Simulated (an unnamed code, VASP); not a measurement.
Al3H2 in VASP and in the unnamed code

INCAR

```
SYSTEM = Al3H2
PREC = Accurate
ENCUT = 600
EDIFF = 1E-7
ISMEAR = 0
SIGMA = 0.1
LREAL = .FALSE.
LASPH = .TRUE.
NELM = 100
ALGO = Normal
ISIF = 3
LWAVE = .FALSE.
LCHARG = .FALSE.
GGA = PE
IBRION = 2
NSW = 80
EDIFFG = -0.001
```

The input KPOINTS:

```
regular mesh
0
G
  12 12 4
  0 0 0
```

File POSCAR:

```
Al3H2
1.0
    2.8328799554      0.0000000000      0.0000000000
   -1.4164399777      2.4533460072      0.0000000000
    0.0000000000      0.0000000000     11.7229641092
Al H
3 2
Direct
    0.6666666667      0.3333333333      0.8028581103
    0.3333333333      0.6666666667      0.1971418897
    0.0000000000      0.0000000000      0.0000000000
    0.0000000000      0.0000000000      0.4679823545
    0.0000000000      0.0000000000      0.5320176455
```

Input for the unnamed code:

```yaml
crystal:
  lattice:
    - [2.8328799554, 0.0, 0.0]
    - [-1.4164399777, 2.4533460072, 0.0]
    - [0.0, 0.0, 11.7229641092]
  atoms:
    - { symbol: Al, position: [0.6666666667, 0.3333333333, 0.8028581103] }
    - { symbol: Al, position: [0.3333333333, 0.6666666667, 0.1971418897] }
    - { symbol: Al, position: [0.0, 0.0, 0.0] }
    - { symbol: H, position: [0.0, 0.0, 0.4679823545] }
    - { symbol: H, position: [0.0, 0.0, 0.5320176455] }
basis:
  ecutwfc: 420
kpoints:
  mp_grid: { grid: [12, 12, 4] }
hamiltonian:
  xc: pbe
scf:
  occupations: { method: gaussian, width: 0.1 }
output:
  forces: true
  stress: true
  eigenvalues: true
  write_density: true
  write_potential: true
  elf: true
  volumetric_format: npy
relax:
  adjacent_minimum: "off"
  f_tol: 0.001
  max_steps: 60
  cell: { stress_tol: 0.01 }
```

Alike in both runs: task relaxation of cell and atoms; functional PBE; k mesh 12 × 12 × 4; occupations gaussian, width 0.1 eV; no spin polarisation.

```csv
,VASP,unnamed code
version,VASP 6.6.1,unnamed code
potentials or method,"VASP PAW PBE potentials, release 64 (Al, H)","scalar-relativistic, plane waves, PAW"
plane-wave cutoff (eV),600,420
valence electrons in the cell,11,11
```

The unnamed code gave:

* gap on the k mesh at the Fermi level, each at its own relaxed structure (eV): none
* relaxed volume (Å³/atom): 16.36
* relaxed length of the cell vector where the two differ most in proportion (Å): 11.766

Q: Estimate VASP's values.

A: gap on the k mesh at the Fermi level, each at its own relaxed structure (eV): none; relaxed volume (Å³/atom): 16.29; relaxed length of the cell vector where the two differ most in proportion (Å): 11.723.

A gap of «none» marks a metal or a gap that the smearing closes.

Time and hardware:

- unnamed code: 8.2 s of wall time on 3 threads of an AMD EPYC 7R43 (Zen 3), started by `dft run input.yaml --threads 3 --pin off --max-ram 7680MiB --backend cpu --events-out ev --progress --plain --runs-dir out`.

Each run was timed once on a shared host, so it is rough. The unnamed code's time covers its whole relaxation, of 7 steps. The unnamed code was a development build. These times show the scale of the cost.
